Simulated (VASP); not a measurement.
A run of VASP 6.6.1 is set up as follows.

INCAR

```
PREC = Accurate
ENCUT = 400
EDIFF = 1E-6
ISMEAR = 0
SIGMA = 0.02
LREAL = F
LASPH = T
NELM = 120
ALGO = Normal
ISIF = 2
LWAVE = F
LCHARG = F
LDIPOL = T
IDIPOL = 3
DIPOL = 0.5 0.5 0.500
GGA = PE
IVDW = 12
NBANDS = 16
GGA_COMPAT = F
NELMDL = -8
```

KPOINTS

```
regular mesh
0
Gamma
  9 9 1
```

File POSCAR:

```
ZnSe
1.0
    3.8760000000      0.0000000000      0.0000000000
   -1.9380000000      3.3567144651      0.0000000000
    0.0000000000      0.0000000000     28.0000000000
Zn Se
1 1
Direct
    0.3333333333      0.6666666667      0.5025535714
    0.6666666667      0.3333333333      0.4974464286
```

Potentials or basis: VASP PAW PBE potentials, release 64 (Zn, Se).

Launch:

```console
$ cat potpaw_PBE.64/Zn/POTCAR potpaw_PBE.64/Se/POTCAR > POTCAR
$ mpirun -np 1 vasp_std > vasp.out
```

Task: Predict the largest force.

Result: 0.182 eV/Å.

Task: Predict the band gap on the k mesh.

Result: 2.41 eV.

Task: What does it give for the dispersion energy per atom?

Result: -0.152 eV.

Forces on the atoms (eV/Å):
```
Zn   0.000  0.000  0.182
Se   0.000  0.000 -0.182
```

Cost: the PBE+D3(BJ) single point behind this (2 atoms in its input) took 4.3 min on one MPI rank of Intel Xeon 8481C. The host was shared, so the time is rough.
